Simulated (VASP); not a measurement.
# Ta (Im-3m) in VASP: single point with HSE06

Aim: the single point of Ta with HSE06.

All numbers are computed with VASP 6.6.1; they aren't measurements. Logs are shortened: lines on timing, memory, paths and dates and some standing lists are left out, and cuts for length are marked.

### 1 The cell of the first run

The structure is cubic, space group Im-3m (No. 229). Conventional cell: a = 3.315 Å, b = 3.315 Å, c = 3.315 Å, α = 90.00°, β = 90.00°, γ = 90.00°. Within 3.8 Å of Ta (site symmetry m-3m) lie 14 Ta at 2.87 to 3.32 Å.

### 2 Single point, HSE06 (18.22 Å³/atom)

Contents of POSCAR:

```
Ta
1.0
   -1.6576992492      1.6576992492      1.6576992492
    1.6576992492     -1.6576992492      1.6576992492
    1.6576992492      1.6576992492     -1.6576992492
Ta
1
Direct
    0.0000000000      0.0000000000      0.0000000000
```

Contents of INCAR.step1:

```
ALGO = Normal
EDIFF = 1E-5
ENCUT = 520
GGA = PE
ISIF = 2
ISMEAR = 0
KPAR = 2
LASPH = True
LREAL = False
LWAVE = True
NBANDS = 12
NELM = 80
PREC = Accurate
SIGMA = 0.05
```

Contents of INCAR.step2:

```
ALGO = Normal
EDIFF = 1E-7
ENCUT = 520
GGA = PE
HFSCREEN = 0.2079
ISIF = 2
ISMEAR = 0
ISTART = 1
KPAR = 2
LASPH = True
LCHARG = True
LHFCALC = True
LREAL = False
LVHAR = True
LWAVE = False
NBANDS = 12
NELM = 80
PREC = Accurate
PRECFOCK = Normal
SIGMA = 0.05
```

Contents of KPOINTS:

```
k-points
0
Gamma
  10 10 10
```

Potentials or basis: VASP PAW PBE potentials, release 64 (Ta_pv).

Started as:

```sh
$ cat potpaw_PBE.64/Ta_pv/POTCAR > POTCAR
$ cp INCAR.step1 INCAR
$ mpirun -np 2 vasp_std > vasp.out
$ cp INCAR.step2 INCAR
$ mpirun -np 2 vasp_std > vasp.out
```

OUTCAR:

```text
EDIFF = 1E-7
   ENCUT = 520
   GGA = PE
   HFSCREEN = 0.2079
   ISIF = 2
   ISMEAR = 0
   ISTART = 1
   LASPH = True
   LHFCALC = True
   LREAL = False
   NELM = 80
   PREC = Accurate
   PRECFOCK = Normal

 ion  position               nearest neighbor table
   1  0.000  0.000  0.000-

  LATTYP: Found a body centered cubic cell.
 ALAT       =     3.3153984984

  Lattice vectors:

 A1 = (  -1.6576992492,   1.6576992492,   1.6576992492)
 A2 = (   1.6576992492,  -1.6576992492,   1.6576992492)
 A3 = (   1.6576992492,   1.6576992492,  -1.6576992492)

Analysis of symmetry for initial positions (statically):
=====================================================================
 Subroutine PRICEL returns:
 Original cell was already a primitive cell.

 Routine SETGRP: Setting up the symmetry group for a
 body centered cubic supercell.

 Subroutine GETGRP returns: Found 48 space group operations
 (whereof 48 operations were pure point group operations)
 out of a pool of 48 trial point group operations.

The static configuration has the point symmetry O_h .

Analysis of symmetry for dynamics (positions and initial velocities):
=====================================================================
 Subroutine PRICEL returns:
 Original cell was already a primitive cell.

 Routine SETGRP: Setting up the symmetry group for a
 body centered cubic supercell.

 Subroutine GETGRP returns: Found 48 space group operations
 (whereof 48 operations were pure point group operations)
 out of a pool of 48 trial point group operations.

The dynamic configuration has the point symmetry O_h .

 Subroutine INISYM returns: Found 48 space group operations
 (whereof 48 operations are pure point group operations),
 and found     1 'primitive' translations

----------------------------------------------------------------------------------------

                                     Primitive cell

  volume of cell :      18.2212

  direct lattice vectors                    reciprocal lattice vectors
    -1.657699249  1.657699249  1.657699249     0.000000000  0.301622867  0.301622867
     1.657699249 -1.657699249  1.657699249     0.301622867  0.000000000  0.301622867
     1.657699249  1.657699249 -1.657699249     0.301622867  0.301622867  0.000000000

  length of vectors
     2.871219323  2.871219323  2.871219323     0.426559149  0.426559149  0.426559149

  position of ions in fractional coordinates (direct lattice)
     0.000000000  0.000000000  0.000000000
[... 92 lines left out ...]
   EFERMI_NEDOS =   21; number of points for ismear=-14 and -15
   IALGO  =     38    algorithm
   IMIX   =      1    mixing-type and parameters
     AMIX     =   0.40;   BMIX     =  1.00
     AMIX_MAG =   1.60;   BMIX_MAG =  1.00
  volume/ion in A,a.u.               =      18.22       122.96
  Fermi-wavevector in a.u.,A,eV,Ry     =   1.383609  2.614642 26.046631  1.914373
  Thomas-Fermi vector in A             =   2.508191
   LORBIT       =      0    0 simple, 1 ext, 2 COOP (PROOUT), +10 PAW based schemes
   GGA     = PE    functional components
   LHFCALC =     T    Hartree Fock is set to
   PRECFOCK=normal    Normal, Fast or Accurate (Low or Medium for compatibility)
   ENCUT4O =  -1.0   cutoff for four orbital integrals eV
   NKREDX  =     1    reduce k-point grid by
   NKREDY  =     1    reduce k-point grid by
   NKREDZ  =     1    reduce k-point grid by
   AEXX    =    0.2500 exact exchange contribution
   HFSCREEN=    0.2079 screening length (either q_TF or 0.3 A-1)
   HFSCREENC=   0.2079 screening length for correlation (either q_TF or 0.3 A-1)
   ENCUTFOCK=  -1.0 apply spherical cutoff to Coloumb kernel
   IVDW    =     0    specifies the selected vdW correction
   LEPSILON=     F    determine dielectric tensor
   LRPA    =     F    only Hartree local field effects (RPA)
 non-spin polarized calculation
 Gauss-broadening in eV      SIGMA  =   0.05
  energy-cutoff  :      520.00
  volume of cell :       18.22
 maximum number of plane-waves:       531
 NGX is ok and might be reduce to    24

 number of electron      11.0000001 magnetization

 Free energy of the ion-electron system (eV)
  ---------------------------------------------------
  ext. energy  EPLUGINS =         0.00000000
  ---------------------------------------------------
  free energy    TOTEN  =       -13.51440290 eV

  energy without entropy =      -13.51421433  energy(sigma->0) =      -13.51430862

 E-fermi :   5.1215     XC(G=0): -10.2739

 val. band max:        5.0277287865   @ k =  -0.3000   0.4000   0.1000
 cond. band min:       5.1669804354   @ k =   0.2000   0.0000   0.0000
 fundamental gap:      0.1392516489
 Fermi energy:         5.1215397148

 k-point     1 :       0.0000    0.0000    0.0000
  band No.  band energies     occupation
      1     -30.3184      2.00000
      2     -30.3184      2.00000
      3     -30.3184      2.00000
      4      -3.7837      2.00000
      5       6.3545      0.00000
      6       6.3545      0.00000
      7       6.3545      0.00000
      8       9.9708      0.00000
      9       9.9708      0.00000
     10      21.1190      0.00000
     11      21.1190      0.00000
     12      21.8413      0.00000
[... 331 lines left out ...]
 k-point    24 :      -0.3000    0.3000    0.1000
  band No.  band energies     occupation
      1     -31.1642      2.00000
      2     -30.6237      2.00000
      3     -30.4155      2.00000
      4      -0.1176      2.00000
      5       4.7511      2.00000
      6       4.7656      2.00000
      7       8.2753      0.00000
      8      10.0112      0.00000
      9      10.9566      0.00000
     10      20.1321      0.00000
     11      21.8418      0.00000
     12      22.9042      0.00000

 [... further k-points ...]

------------------------ aborting loop because EDIFF is reached ----------------------------------------

  FORCE on cell =-STRESS in cart. coord.  units (eV):
  Direction    XX          YY          ZZ          XY          YZ          ZX
  --------------------------------------------------------------------------------------
  -------------------------------------------------------------------------------------
  Total       -0.2077874     -0.2077874     -0.2077874      0.0000000      0.0000000     -0.0000000
  in kB      -18.2705893    -18.2705893    -18.2705893      0.0000000      0.0000000     -0.0000000
  external PRESSURE =     -18.2705893 kB  Pullay stress =       0.0000000 kB

 VOLUME and BASIS-vectors are now :
 -----------------------------------------------------------------------------
  energy-cutoff  :      520.00
  volume of cell :       18.22
      direct lattice vectors                 reciprocal lattice vectors
    -1.657699249  1.657699249  1.657699249     0.000000000  0.301622867  0.301622867
     1.657699249 -1.657699249  1.657699249     0.301622867  0.000000000  0.301622867
     1.657699249  1.657699249 -1.657699249     0.301622867  0.301622867  0.000000000

 POSITION                                       TOTAL-FORCE (eV/Angst)
 -----------------------------------------------------------------------------------
      0.00000      0.00000      0.00000        -0.000000     -0.000000     -0.000000
 -----------------------------------------------------------------------------------
    total drift:                               -0.000000     -0.000001     -0.000003

  FREE ENERGIE OF THE ION-ELECTRON SYSTEM (eV)
  ---------------------------------------------------
  free  energy   TOTEN  =       -13.5144029031 eV

  energy  without entropy=      -13.5142143275  energy(sigma->0) =      -13.51430862
```

OUTCAR.step1:

```text
EDIFF = 1E-5
   ENCUT = 520
   GGA = PE
   ISIF = 2
   ISMEAR = 0
[... 577 lines left out ...]

 POSITION                                       TOTAL-FORCE (eV/Angst)
 -----------------------------------------------------------------------------------
      0.00000      0.00000      0.00000         0.000000      0.000000      0.000000
 -----------------------------------------------------------------------------------
    total drift:                               -0.000000      0.000000      0.000000

  FREE ENERGIE OF THE ION-ELECTRON SYSTEM (eV)
  ---------------------------------------------------
  free  energy   TOTEN  =       -11.8136083537 eV

  energy  without entropy=      -11.8126559636  energy(sigma->0) =      -11.81313216
```

Wall time 54 min (2 MPI ranks of AMD EPYC 9R14 (Zen 4), shared host); peak memory 0.25 GiB.

What came out:

* Free energy: -13.5144 eV
* Pressure: -1.8 GPa
* Band gap on the k mesh: zero (an odd number of electrons rules out a gap without spin polarisation)

Caveat: the PAW data sets were made with another functional, which shifts forces and pressure a little; spin-orbit coupling is left out, which moves the levels of the heavy elements.

The gap in the log of VASP goes by the Fermi energy; the results here count the filled bands.